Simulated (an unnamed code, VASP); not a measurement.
# Two plane-wave programs on GaF

```xyz
2
Lattice="2.8877 0.0000 0.0000 0.0000 2.8877 0.0000 0.0000 0.0000 3.9161" Properties=species:S:1:pos:R:3 pbc="T T T"
Ga    0.0000    0.0000    0.0000
F     1.4438    1.4438    1.9581
```

Alike in both runs: functional LDA; k mesh 7 × 7 × 5; occupations fermi-dirac, width 0.05 eV; no spin polarisation.

|  | VASP | unnamed code |
| --- | --- | --- |
| version | VASP 6.6.1 | unnamed code |
| potentials or method | VASP PAW LDA potentials, release 64 (Ga_d, F) | unnamed-code PAW |
| plane-wave cutoff (eV) | 600 | 420 |
| valence electrons in the cell | 20 | 20 |
| task | single point | band structure |

The unnamed code gave:

* pressure (GPa): -9.8
* traceless stress, the component that is largest in VASP (GPa): -10.51

Problem. Which values does VASP return?

Solution. Pressure (GPa): -10.0; traceless stress, the component that is largest in VASP (GPa): -10.46.

LDA's correlation is that of Perdew and Zunger in VASP and of Perdew and Wang (1992) in the unnamed code.

Time and hardware:

|  | VASP | unnamed code |
| --- | --- | --- |
| wall time | not given | 1.2 s |
| run on | 1 core | 2 threads |
| processor | Intel Xeon 8481C | Arm Neoverse V2 |
| launch command | `mpirun -np 1 vasp_std > vasp.out` | `dft run input.yaml --threads 2 --pin off --max-ram 5632MiB --backend cpu --events-out ev --progress --plain --runs-dir out` |

Each time is that of a single run on a shared host, so it is rough. A time includes anything else that the run computed. The unnamed code was a development build.
